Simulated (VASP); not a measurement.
# TiMo59S119 (a cell with a defect) in VASP: notebook

The runs below take TiMo59S119 (a cell with a defect) through single point, with PBE.

Everything below comes from runs of VASP 6.6.1. Logs are shortened: lines on timing, memory, paths and dates and some standing lists are left out, and cuts for length are marked.

## (1) The cell of the first run

The cell holds a defect, 179 atoms: a = 15.612 Å, b = 16.224 Å, c = 12.083 Å, α = 90.00°, β = 90.00°, γ = 90.00°.

## (2) Single point, PBE

The input, INCAR:

```
  ALGO = Normal
  EDIFF = 1E-6
  ENCUT = 400
  GGA = PE
  GGA_COMPAT = F
  ISIF = 2
  ISMEAR = -1
  LASPH = T
  LCHARG = F
  LREAL = Auto
  LUSENCCL = F
  LWAVE = F
  NBANDS = 871
  NELM = 120
  PREC = Accurate
  SIGMA = 0.01
```

The input, KPOINTS:

```
k-points
0
Gamma
  1 1 1
```

The input, POSCAR:

```
TiMo59S119
1.0
   15.6116446600      0.0000001400      0.0000000000
   -0.0000001500     16.2240970400      0.0000000000
    0.0000000000      0.0000000000     12.0827026900
Mo S Ti
59 119 1
Direct
    0.0000688977      0.2223048551      0.2516390352
    0.1001797183      0.0557460486      0.2513499322
    0.0000018132      0.1111656564      0.7506597014
    0.1000355874      0.2778247931      0.7505819168
    0.0006013385      0.5560540158      0.2512953843
    0.1002917283      0.3893312519      0.2516036899
[... 171 lines left out ...]
    0.9000241872      0.9444320272      0.1209485845
    0.5983793281      0.5563671782      0.2439952611
```

Potentials or basis: VASP PAW PBE potentials, release 64 (Mo_sv, S, Ti_sv).

Started as:

```sh
$ cat potpaw_PBE.64/Mo_sv/POTCAR potpaw_PBE.64/S/POTCAR potpaw_PBE.64/Ti_sv/POTCAR > POTCAR
$ mpirun -np 1 vasp_gam > vasp.out
```

OUTCAR:

```text
EDIFF = 1E-6
   ENCUT = 400
   GGA = PE
   ISIF = 2
   ISMEAR = -1
   LASPH = T
   LREAL = Auto
   NELM = 120
   PREC = Accurate

 ion  position               nearest neighbor table
   1  0.000  0.222  0.252-  66 2.39 162 2.39  62 2.39 158 2.39  67 2.39  63 2.39   2 3.12  48 3.13
                            53 3.13  49 3.13   6 3.13  13 3.13
   2  0.100  0.056  0.251-  90 2.39  62 2.39  83 2.39  66 2.39  79 2.39  86 2.39   1 3.12  14 3.12
                             9 3.12  49 3.12  21 3.13  13 3.13
   3  0.000  0.111  0.751-  60 2.39 156 2.39  61 2.39  65 2.39 160 2.39  64 2.39   4 3.12  15 3.12
                            50 3.12  51 3.12  12 3.12  59 3.12
   4  0.100  0.278  0.751-  60 2.39  84 2.39  88 2.39  73 2.39  69 2.39  64 2.39   7 3.12   3 3.12
                            19 3.12  15 3.12  16 3.12  51 3.12
   5  0.001  0.556  0.251-  75 2.39 170 2.39  70 2.39  74 2.39 166 2.39  71 2.40  10 3.12  57 3.12
                             6 3.12  52 3.12  17 3.13  53 3.13
   6  0.100  0.389  0.252-  98 2.39  74 2.39  67 2.39  63 2.39  70 2.39  94 2.40   5 3.12  13 3.13
                            17 3.13   1 3.13  53 3.13  18 3.13
   7  1.000  0.444  0.750-  72 2.39  69 2.39 164 2.39  68 2.39  73 2.39 168 2.39   8 3.12  51 3.12
                             4 3.12  55 3.12  19 3.12  54 3.12
   8  0.100  0.611  0.750-  68 2.39  81 2.39  96 2.39  77 2.39  72 2.39  92 2.39   7 3.12  19 3.12
                            23 3.12  11 3.12  55 3.12  20 3.13
   9  0.000  0.889  0.251-  78 2.39  82 2.39 178 2.39  79 2.39  83 2.39 174 2.39  49 3.12  10 3.12
                            21 3.12  57 3.12   2 3.12  56 3.13
  10  0.100  0.722  0.250- 102 2.39  75 2.39 106 2.39  71 2.39  82 2.39  78 2.39  21 3.12   5 3.12
                             9 3.12  17 3.12  57 3.12  22 3.13
  11  1.000  0.778  0.750-  81 2.39  76 2.39 176 2.39  77 2.39  80 2.39 172 2.39  55 3.12  58 3.12
                            59 3.12  12 3.12   8 3.12  23 3.12
  12  0.100  0.944  0.750- 104 2.39  61 2.39  76 2.39  80 2.39 100 2.39  65 2.39  59 3.12   3 3.12
                            15 3.12  11 3.12  24 3.12  23 3.12
  13  0.201  0.223  0.252-  91 2.39  63 2.39  67 2.39  90 2.39  86 2.39  87 2.40  25 3.12   6 3.13
                             2 3.13   1 3.13  14 3.13  18 3.14
  14  0.300  0.055  0.251- 114 2.39 107 2.39 110 2.39  86 2.39  90 2.39 103 2.40  21 3.12  26 3.12
                             2 3.12  25 3.13  33 3.13  13 3.13
  15  0.200  0.111  0.751-  61 2.39  89 2.39  84 2.39  85 2.39  65 2.39  88 2.39  27 3.12   4 3.12
                             3 3.12  12 3.12  24 3.12  16 3.12
  16  0.300  0.278  0.750-  84 2.39 112 2.39 108 2.39  97 2.39  88 2.39  93 2.39  19 3.12  28 3.12
                            27 3.12   4 3.12  15 3.12  31 3.12
  17  0.201  0.556  0.251-  98 2.39  71 2.39  94 2.39  75 2.39  99 2.40  95 2.42  22 3.11  18 3.11
                            10 3.12   5 3.13   6 3.13  29 3.13
  18  0.301  0.390  0.251-  98 2.39  94 2.39  91 2.39 121 2.39  87 2.39 118 2.42  30 3.10  17 3.11
                             6 3.13  25 3.13  13 3.14  29 3.16
  19  0.200  0.444  0.750-  69 2.39  96 2.39  97 2.39  92 2.39  93 2.39  73 2.39   8 3.12  16 3.12
                             4 3.12  20 3.12  31 3.12   7 3.12
  20  0.300  0.611  0.750-  92 2.39 101 2.39 105 2.39 119 2.39  96 2.39 116 2.40  32 3.12  35 3.12
                            31 3.12  19 3.12  23 3.12   8 3.13
  21  0.200  0.889  0.250- 102 2.39 107 2.39 103 2.39  79 2.39 106 2.39  83 2.39  14 3.12  10 3.12
                            33 3.12   9 3.12   2 3.13  22 3.13
[... 193 lines left out ...]
 177  0.800  0.778  0.120-  56 2.39  45 2.39  57 2.39
 178  0.900  0.944  0.121-  49 2.39   9 2.39  56 2.39
 179  0.598  0.556  0.244- 122 2.35 146 2.37 145 2.37 141 2.38 142 2.38  34 3.07  29 3.07  45 3.11
                            30 3.11  52 3.16  41 3.16

  LATTYP: Found a simple orthorhombic cell.
 ALAT       =    12.0827026900
 B/A-ratio  =     1.2920656132
 C/A-ratio  =     1.3427539729

  Lattice vectors:

 A1 = (   0.0000000000,   0.0000000000,  12.0827026900)
 A2 = (  15.6116446600,   0.0000001400,   0.0000000000)
 A3 = (  -0.0000001500,  16.2240970400,   0.0000000000)

Analysis of symmetry for initial positions (statically):
=====================================================================
 Subroutine PRICEL returns:
 Original cell was already a primitive cell.

 Routine SETGRP: Setting up the symmetry group for a
 simple orthorhombic supercell.

 Subroutine GETGRP returns: Found  1 space group operations
 (whereof  1 operations were pure point group operations)
 out of a pool of  8 trial point group operations.

The static configuration has the point symmetry C_1 .

Analysis of symmetry for dynamics (positions and initial velocities):
=====================================================================
 Subroutine PRICEL returns:
 Original cell was already a primitive cell.

 Routine SETGRP: Setting up the symmetry group for a
 simple orthorhombic supercell.

 Subroutine GETGRP returns: Found  1 space group operations
 (whereof  1 operations were pure point group operations)
 out of a pool of  8 trial point group operations.

The dynamic configuration has the point symmetry C_1 .

 Subroutine INISYM returns: Found  1 space group operations
 (whereof  1 operations are pure point group operations),
 and found     1 'primitive' translations

----------------------------------------------------------------------------------------

                                     Primitive cell

  volume of cell :    3060.3654

  direct lattice vectors                    reciprocal lattice vectors
    15.611644660  0.000000140  0.000000000     0.064054750  0.000000001 -0.000000000
    -0.000000150 16.224097040  0.000000000    -0.000000001  0.061636712  0.000000000
     0.000000000  0.000000000 12.082702690     0.000000000 -0.000000000  0.082762940

  length of vectors
    15.611644660 16.224097040 12.082702690     0.064054750  0.061636712  0.082762940

  position of ions in fractional coordinates (direct lattice)
     0.000068898  0.222304855  0.251639035
     0.100179718  0.055746049  0.251349932
     0.000001813  0.111165656  0.750659701
     0.100035587  0.277824793  0.750581917
     0.000601338  0.556054016  0.251295384
     0.100291728  0.389331252  0.251603690
[... 103 lines left out ...]
     0.400145564  0.110880693  0.381206756
     0.500006016  0.278973268  0.379767658
   k-points           NKPTS =      1   k-points in BZ     NKDIM =      1   number of bands    NBANDS=    871
   number of dos      NEDOS =    301   number of ions     NIONS =    179
   total plane-waves  NPLWV = 933120
   dimension x,y,z NGX =   108 NGY =  108 NGZ =   80
   dimension x,y,z NGXF=   216 NGYF=  216 NGZF=  160
   ions per type =              59 119   1
   NGX,Y,Z   is equivalent  to a cutoff of  11.50, 11.07, 11.01 a.u.
   NGXF,Y,Z  is equivalent  to a cutoff of  23.00, 22.13, 22.01 a.u.
 SYSTEM =  unknown system
   PREC   = accura    normal or accurate (medium, high low for compatibility)
   ISTART =      0    job   : 0-new  1-cont  2-samecut
   ICHARG =      2    charge: 1-file 2-atom 10-const
   ISPIN  =      1    spin polarized calculation?
   LNONCOLLINEAR =      F non collinear calculations
   LSORBIT =      F    spin-orbit coupling
   LASPH  =      T    aspherical Exc in radial PAW
   ENCUT  =  400.0 eV  29.40 Ry    5.42 a.u.  25.46 26.46 19.70*2*pi/ulx,y,z
   NELM   =    120;   NELMIN=  2; NELMDL= -5     # of ELM steps
   EDIFF  = 0.1E-05   stopping-criterion for ELM
   LREAL  =      T    real-space projection
   EDIFFG = 0.1E-04   stopping-criterion for IOM
   NSW    =      0    number of steps for IOM
   IBRION =     -1    ionic relax: 0-MD 1-quasi-New 2-CG
   NFREE  =      0    steps in history (QN), initial steepest desc. (CG)
   ISIF   =      2    stress and relaxation
   ISYM   =      2    0-nonsym 1-usesym 2-fastsym
   POTIM  = 0.5000    time-step for ionic-motion
   TEBEG  =    0.0;   TEEND  =   0.0 temperature during run
   PSTRESS=    0.0 pullay stress
   NELECT =    1552.0000    total number of electrons
   NUPDOWN=      -1.0000    fix difference up-down
   EMIN   =  10.00;   EMAX   =-10.00  energy-range for DOS
   EFERMI =   0.00;   METHOD = LEGACY
   ISMEAR =    -1;   SIGMA  =   0.01  broadening in eV -4-tet -1-fermi 0-gaus
   EFERMI_NEDOS =   21; number of points for ismear=-14 and -15
   IALGO  =     38    algorithm
   IMIX   =      4    mixing-type and parameters
     AMIX     =   0.40;   BMIX     =  1.00
     AMIX_MAG =   1.60;   BMIX_MAG =  1.00
  volume/ion in A,a.u.               =      17.10       115.38
  Fermi-wavevector in a.u.,A,eV,Ry     =   1.305512  2.467061 23.189259  1.704362
  Thomas-Fermi vector in A             =   2.436376
   LORBIT       =      0    0 simple, 1 ext, 2 COOP (PROOUT), +10 PAW based schemes
   GGA     = PE    functional components
   LHFCALC =     F    Hartree Fock is set to
   AEXX    =    0.0000 exact exchange contribution
   IVDW    =     0    specifies the selected vdW correction
   LEPSILON=     F    determine dielectric tensor
   LRPA    =     F    only Hartree local field effects (RPA)
 non-spin polarized calculation
  energy-cutoff  :      400.00
  volume of cell :     3060.37
 maximum number of plane-waves:     27791
 NGX is ok and might be reduce to   108
   NGX = 51   NGY = 53   NGZ = 39

 number of electron    1552.0000386 magnetization

 Free energy of the ion-electron system (eV)
  ---------------------------------------------------
  ext. energy  EPLUGINS =         0.00000000
  ---------------------------------------------------
  free energy    TOTEN  =     -1294.40426063 eV

  energy without entropy =    -1294.40425970  energy(sigma->0) =    -1294.40426017

 E-fermi :   7.9746     XC(G=0): -11.0712

 val. band max:        7.8412066797   @ k =   0.0000   0.0000   0.0000
 cond. band min:       8.1079464222   @ k =   0.0000   0.0000   0.0000
 fundamental gap:      0.2667397425
 Fermi energy:         7.9745765782

 k-point     1 :       0.0000    0.0000    0.0000
  band No.  band energies     occupation
      1     -53.5163      2.00000
      2     -53.5034      2.00000
      3     -53.5031      2.00000
      4     -53.5025      2.00000
      5     -53.5001      2.00000
      6     -53.4910      2.00000
[... 780 lines left out ...]
    787       9.1682      0.00000
    788       9.2093      0.00000
 [bands above 788 left out]

------------------------ aborting loop because EDIFF is reached ----------------------------------------

  FORCE on cell =-STRESS in cart. coord.  units (eV):
  Direction    XX          YY          ZZ          XY          YZ          ZX
  --------------------------------------------------------------------------------------
  -------------------------------------------------------------------------------------
  Total      125.4306828    125.4340801     83.3723004     -0.4659778      0.0323880     -0.0860334
  in kB       65.6660793     65.6678579     43.6474710     -0.2439509      0.0169559     -0.0450406
  external PRESSURE =      58.3271360 kB  Pullay stress =       0.0000000 kB

 VOLUME and BASIS-vectors are now :
 -----------------------------------------------------------------------------
  energy-cutoff  :      400.00
  volume of cell :     3060.37
      direct lattice vectors                 reciprocal lattice vectors
    15.611644660  0.000000140  0.000000000     0.064054750  0.000000001 -0.000000000
    -0.000000150 16.224097040  0.000000000    -0.000000001  0.061636712  0.000000000
     0.000000000  0.000000000 12.082702690     0.000000000 -0.000000000  0.082762940

 POSITION                                       TOTAL-FORCE (eV/Angst)
 -----------------------------------------------------------------------------------
      0.00108      3.60670      3.04048        -0.000366     -0.000116     -0.000703
      1.56397      0.90443      3.03699        -0.000461     -0.000228     -0.000920
      0.00003      1.80356      9.07000         0.000250     -0.000164     -0.000510
      1.56172      4.50746      9.06906         0.000113     -0.000032      0.000371
      0.00939      9.02147      3.03633        -0.000005     -0.000938     -0.001269
      1.56572      6.31655      3.04005        -0.000745     -0.000157     -0.000978
[... 171 lines left out ...]
     14.05086     15.32256      1.46139         0.000383      0.000632      0.011947
      9.34169      9.02656      2.94812        -0.006602     -0.010139     -0.000266
 -----------------------------------------------------------------------------------
    total drift:                                0.001315     -0.000264     -0.005220

  FREE ENERGIE OF THE ION-ELECTRON SYSTEM (eV)
  ---------------------------------------------------
  free  energy   TOTEN  =     -1294.4042606292 eV

  energy  without entropy=    -1294.4042597038  energy(sigma->0) =    -1294.40426017
```

It took 4 min on 1 × NVIDIA H100 80GB with 1 thread of AMD EPYC 7R13 (Zen 3), shared host; peak memory 2.5 GiB.

Results:

```yaml
Free_energy: -1294.4043 eV
Pressure: 5.8 GPa
Largest_force: 0.016 eV/Å
```

Stress tensor (GPa, compression positive):
```
 6.57 -0.02  0.00
-0.02  6.57  0.00
 0.00  0.00  4.36
```

Caveat: the k points lie up to 0.52 Å⁻¹ apart.

## (3) Single point, PBE

The input, INCAR:

```
PREC = Accurate
ENCUT = 400
EDIFF = 1E-6
ISMEAR = -1
SIGMA = 0.01
LREAL = Auto
LASPH = T
NELM = 120
ALGO = Normal
ISIF = 2
LWAVE = F
LCHARG = F
GGA = PE
NBANDS = 871
GGA_COMPAT = F
LUSENCCL = F
```

The input, KPOINTS:

```
regular mesh
0
Gamma
  1 1 1
```

The input, POSCAR:

```
TiMo59S119
1.0
   15.6116446600      0.0000001400      0.0000000000
   -0.0000001500     16.2240970400      0.0000000000
    0.0000000000      0.0000000000     12.0827026900
Mo S Ti
59 119 1
Direct
    0.0000855592      0.2223001287      0.2481787094
    0.1001965496      0.0557388887      0.2484669082
    0.0000057946      0.1111576338      0.7491600265
    0.1000389833      0.2778158356      0.7492341093
    0.0006138782      0.5560493251      0.2485277594
    0.1003098076      0.3893269741      0.2482076143
[... 171 lines left out ...]
    0.8999157219      0.9438720953      0.1188465613
    0.5984036347      0.5562931765      0.2557827841
```

Potentials or basis: VASP PAW PBE potentials, release 64 (Mo_sv, S, Ti_sv).

Started as:

```sh
$ cat potpaw_PBE.64/Mo_sv/POTCAR potpaw_PBE.64/S/POTCAR potpaw_PBE.64/Ti_sv/POTCAR > POTCAR
$ mpirun -np 1 vasp_gam > vasp.out
```

OUTCAR:

```text
PREC = Accurate
   ENCUT = 400
   EDIFF = 1E-6
   ISMEAR = -1
   LREAL = Auto
   LASPH = T
   NELM = 120
   ISIF = 2
   GGA = PE

 ion  position               nearest neighbor table
   1  0.000  0.222  0.248-  62 2.39 158 2.39  66 2.39 162 2.39  63 2.39  67 2.39   2 3.12  48 3.13
                            53 3.13  49 3.13   6 3.13  13 3.13
   2  0.100  0.056  0.248-  86 2.39  66 2.39  79 2.39  62 2.39  83 2.39  90 2.39   1 3.12  14 3.12
                             9 3.12  49 3.12  21 3.13  13 3.13
   3  0.000  0.111  0.749-  64 2.39 160 2.39  65 2.39  61 2.39 156 2.39  60 2.39   4 3.12  15 3.12
                            50 3.12  12 3.12  51 3.12  59 3.12
   4  0.100  0.278  0.749-  64 2.39  88 2.39  84 2.39  69 2.39  73 2.39  60 2.39   7 3.12   3 3.12
[... 1275 lines left out ...]
  external PRESSURE =      58.3345577 kB  Pullay stress =       0.0000000 kB

 VOLUME and BASIS-vectors are now :
 -----------------------------------------------------------------------------
  energy-cutoff  :      400.00
  volume of cell :     3060.37
      direct lattice vectors                 reciprocal lattice vectors
    15.611644660  0.000000140  0.000000000     0.064054750  0.000000001 -0.000000000
    -0.000000150 16.224097040  0.000000000    -0.000000001  0.061636712  0.000000000
     0.000000000  0.000000000 12.082702690     0.000000000 -0.000000000  0.082762940

 POSITION                                       TOTAL-FORCE (eV/Angst)
 -----------------------------------------------------------------------------------
      0.00134      3.60662      2.99867         0.000468     -0.000220      0.000579
      1.56423      0.90431      3.00215        -0.000266      0.000427      0.000784
      0.00009      1.80343      9.05188        -0.000033      0.000160      0.000923
      1.56177      4.50731      9.05277         0.000052      0.000115      0.000028
      0.00958      9.02140      3.00289         0.000357     -0.001385      0.001295
      1.56600      6.31648      2.99902        -0.000503     -0.000837      0.001275
[... 171 lines left out ...]
     14.04916     15.31347      1.43599         0.000388      0.000006      0.011818
      9.34206      9.02535      3.09055        -0.005239      0.001387      0.003166
 -----------------------------------------------------------------------------------
    total drift:                                0.000809     -0.001459      0.006715

  FREE ENERGIE OF THE ION-ELECTRON SYSTEM (eV)
  ---------------------------------------------------
  free  energy   TOTEN  =     -1294.4042578652 eV

  energy  without entropy=    -1294.4042569098  energy(sigma->0) =    -1294.40425739
```

It took 3.9 min on 1 × NVIDIA H100 80GB with 1 thread of AMD EPYC 7R13 (Zen 3), shared host; peak memory 2.5 GiB.

Results:

```
Free energy   : -1294.4043 eV
Pressure      : 5.8 GPa
Largest force : 0.017 eV/Å
```

Levels at points of the mesh, in eV from the Fermi level:
```csv
k point,band 774,band 775,band 776,band 777,band 778,band 779
"(0.00, 0.00, 0.00)",-0.36,-0.32,-0.13,0.13,0.92,0.93
```

Caveat: the k points lie up to 0.52 Å⁻¹ apart.

## (4) Single point, PBE

The input, INCAR:

```
SYSTEM = TiMo59S119
  PREC = Accurate
  ENCUT = 400
  EDIFF = 1E-6
  ISMEAR = -1
  SIGMA = 0.01
  LREAL = Auto
  LASPH = .TRUE.
  NELM = 120
  ALGO = Normal
  ISIF = 2
  LWAVE = .FALSE.
  LCHARG = .FALSE.
  GGA = PE
  NBANDS = 871
  GGA_COMPAT = .FALSE.
  LUSENCCL = .FALSE.
```

The input, KPOINTS:

```
regular mesh
0
G
  1 1 1
  0 0 0
```

The input, POSCAR:

```
TiMo59S119
1.0
   15.6116446600      0.0000001400      0.0000000000
   -0.0000001500     16.2240970400      0.0000000000
    0.0000000000      0.0000000000     12.0827026900
Mo S Ti
59 119 1
Direct
    0.0000689250      0.2223048834      0.2516390644
    0.1001797083      0.0557460291      0.2513498907
    0.0000017946      0.1111656319      0.7506597019
    0.1000355873      0.2778247674      0.7505819048
    0.0006013513      0.5560539966      0.2512953499
    0.1002917433      0.3893312503      0.2516037246
[... 171 lines left out ...]
    0.9000242093      0.9444320282      0.1209486021
    0.5983793051      0.5563671676      0.2439952447
```

Started as:

```sh
$ cat potpaw_PBE.64/Mo_sv/POTCAR potpaw_PBE.64/S/POTCAR potpaw_PBE.64/Ti_sv/POTCAR > POTCAR
$ mpirun -np 1 vasp_gam > vasp.out
```

Wall time 4 min (1 × NVIDIA H100 80GB with 1 thread of AMD EPYC 7R13 (Zen 3), shared host); peak memory 2.5 GiB.

The run converged. Its results:

```
Free energy   : -1294.4043 eV
Pressure      : 5.8 GPa
Largest force : 0.016 eV/Å
```

Stress tensor (GPa, compression positive):
```
 6.57 -0.02  0.00
-0.02  6.57  0.00
 0.00  0.00  4.36
```

Levels at points of the mesh, in eV from the Fermi level:
```tsv
k point	band 773	band 774	band 775	band 776	band 777	band 778	band 779	band 780
(0.00, 0.00, 0.00)	-0.48	-0.36	-0.32	-0.13	0.13	0.92	0.93	1.00
```

Caveat: the k points lie up to 0.52 Å⁻¹ apart.

[end of part 1 of 2]
